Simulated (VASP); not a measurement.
Set up this calculation in VASP 6.6.1, as the native input.

```
Task                   : single point
Functional             : LDA
Potentials or basis    : VASP PAW PBE potentials, release 64 (Tm)
Cutoff                 : 600 eV
k mesh                 : 14 × 14 × 8
Occupations            : gaussian, width 0.05 eV
Spin                   : no spin polarisation
Dipole correction      : no
Further INCAR settings : ALGO = Normal; EDIFF = 1e-06; NBANDS = 30
```

The structure of Tm lies in POSCAR:

```
Tm
1.0
    3.4113366911      0.0000000000      0.0000000000
   -1.7056683456      2.9543042354      0.0000000000
    0.0000000000      0.0000000000      5.6165579205
Tm
2
Direct
    0.3333333333      0.6666666667      0.7500000000
    0.6666666667      0.3333333333      0.2500000000
```

One way to write it, as run:

INCAR

```
PREC = Accurate
ENCUT = 600
EDIFF = 1E-6
ISMEAR = 0
SIGMA = 0.05
LREAL = F
LASPH = T
NELM = 200
ALGO = Normal
ISIF = 2
LWAVE = F
LCHARG = T
GGA = CA
LELF = T
LVHAR = T
NBANDS = 30
GGA_COMPAT = F
LMAXMIX = 6
```

KPOINTS

```
regular mesh
0
Gamma
  14 14 8
```

Potentials or basis: VASP PAW PBE potentials, release 64 (Tm).

Launch:

```console
$ cat potpaw_PBE.64/Tm/POTCAR > POTCAR
$ mpirun -np 1 vasp_std > vasp.out
```

Results of the run:

```yaml
Pressure: -0.3 GPa
Band_gap_on_the_k_mesh: zero (bands 23 and 24 overlap by 0.31 eV)
```

Caveat: the PAW data sets were made with another functional, which shifts forces and pressure a little; spin-orbit coupling is left out, which moves the levels of the heavy elements; semilocal functionals describe open f shells poorly, which spoils levels, moments and volumes.

Wall time 13 min on 1 thread of Intel Xeon 8481C, with other jobs on the host, peak memory 0.34 GiB.
